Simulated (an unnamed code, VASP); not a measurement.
## One calculation of BaO, two programs

```xyz
2
Lattice="0.0000 2.7500 2.7500 2.7500 0.0000 2.7500 2.7500 2.7500 0.0000" Properties=species:S:1:pos:R:3 pbc="T T T"
Ba    0.0000    0.0000    0.0000
O     2.7500    2.7500    2.7500
```

Alike in both runs: task single point; functional PBEsol; k mesh 12 × 12 × 12; occupations gaussian, width 0.02 eV; no spin polarisation.

```csv
,VASP,unnamed code
version,VASP 6.6.1,unnamed code
potentials or method,"VASP PAW PBE potentials, release 64 (Ba_sv, O_h)","scalar-relativistic, plane waves, PAW"
plane-wave cutoff (eV),1340,600
valence electrons in the cell,16,16
```

```csv
,VASP,unnamed code,unnamed code less VASP
gap on the k mesh at the Fermi level (eV),1.79,1.86,+0.067
pressure (GPa),1.4,-0.4,-1.82
```

VASP's potentials were made for PBE, not for PBEsol. The unnamed code's warnings: stress scf threshold loose.

Spin-orbit coupling is off throughout.

How long it took:

- unnamed code: 3 s of wall time on 2 threads of an Intel Xeon Platinum 8175M (Skylake/Cascade Lake), started by `dft run input.yaml --threads 2 --pin off --max-ram 4096MiB --backend cpu --events-out ev --progress --plain --runs-dir out`.

Each run was timed once on a shared host, so it is rough. A time includes anything else that the run computed. The unnamed code was a development build.
